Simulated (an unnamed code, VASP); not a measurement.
# PbSe in VASP and in the unnamed code

```
CELL_PARAMETERS angstrom
0.03089 3.08899 3.08899
3.11988 0.00000 3.11988
3.08899 3.08899 0.03089
ATOMIC_POSITIONS crystal
Pb 0.50000 0.50000 0.50000
Se 0.00000 0.00000 0.00000
```

Change from the starting cell: strain e5 = +0.02, atoms carried along.

Alike in both runs: task single point; functional r2SCAN; k mesh 10 × 10 × 10; occupations gaussian, width 0.05 eV; no spin polarisation.

|  | VASP | unnamed code |
| --- | --- | --- |
| version | VASP 6.6.1 | unnamed code |
| potentials or method | VASP PAW PBE potentials, release 64 (Pb_d, Se) | scalar-relativistic, plane waves, PAW |
| plane-wave cutoff (eV) | 520 | 500 |
| valence electrons in the cell | 20 | 30 |

|  | VASP | unnamed code | unnamed code less VASP |
| --- | --- | --- | --- |
| gap on the k mesh at the Fermi level (eV) | 0.57 | 0.57 | -0.006 |
| least direct gap on the mesh (eV) | 0.66 | 0.65 | -0.006 |
| pressure (GPa) | 0.0 | 0.0 | -0.02 |
| traceless stress, the component that is largest in VASP (GPa) | -0.37 | -0.37 | 0.000 |

VASP's potentials were made for PBE, not for r2SCAN. VASP's potentials hold 20 valence electrons a cell and the unnamed code's 30, so a difference there can come from the potentials and not from the codes.

Neither program's run includes spin-orbit coupling.

Run times:

- unnamed code: 14 s of wall time on 2 threads of an Arm Neoverse V1, started by `dft run input.yaml --threads 2 --pin off --max-ram 2662MiB --backend cpu --events-out ev --progress --plain --runs-dir out`.

Each time is that of a single run on a host shared with other jobs, which can slow it. A run may also have computed things that aren't shown. The unnamed code was a development build. These times show the scale of the cost.
